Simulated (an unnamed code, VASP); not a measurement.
## Two plane-wave programs on Au

```xyz
2
Lattice="2.7234 0.0160 -0.0282 0.0035 2.7219 0.0027 -1.1567 -1.1461 4.7855" Properties=species:S:1:pos:R:3 pbc="T T T"
Au    0.0700    0.0601    3.4607
Au    1.5003    1.5317    1.2993
```

Alike in both runs: task single point; functional PBE; k mesh 16 × 16 × 8; occupations gaussian, width 0.1 eV; no spin polarisation.

|  | VASP | unnamed code |
| --- | --- | --- |
| version | VASP 6.6.1 | unnamed code |
| potentials or method | VASP PAW PBE potentials, release 64 (Au) | scalar-relativistic, plane waves, PAW |
| plane-wave cutoff (eV) | 520 | 420 |
| valence electrons in the cell | 22 | 38 |

|  | VASP | unnamed code | unnamed code less VASP |
| --- | --- | --- | --- |
| gap on the k mesh at the Fermi level (eV) | none | none | - |
| pressure (GPa) | 14.6 | 14.8 | +0.24 |
| traceless stress, the component that is largest in VASP (GPa) | 2.27 | 2.30 | +0.024 |
| rms of the force components (eV/Å) | 0.145 | 0.146 | +0.0008 |

Atom by atom the forces differ by 0.001 eV/Å (rms over components). A gap of «none» marks a metal or a gap that the smearing closes. With one functional, cell and mesh, what is left measures potentials, basis and numerics. VASP's potentials hold 22 valence electrons a cell and the unnamed code's 38, so a difference there can come from the potentials and not from the codes.

Spin-orbit coupling is off throughout.

Cost of the runs:

|  | VASP | unnamed code |
| --- | --- | --- |
| wall time | not given | 35 s |
| run on | 1 core | 1 thread |
| processor | Intel Xeon 6975P-C (Granite Rapids) | not recorded |
| launch command | `mpirun -np 1 vasp_std > vasp.out` | `dft run input.yaml --threads 1 --pin off --max-ram 1331MiB --backend cpu --events-out ev --progress --plain --runs-dir out` |

Each run was timed once on a host shared with other jobs, which can slow it. A time includes anything else that the run computed. The unnamed code was a development build.
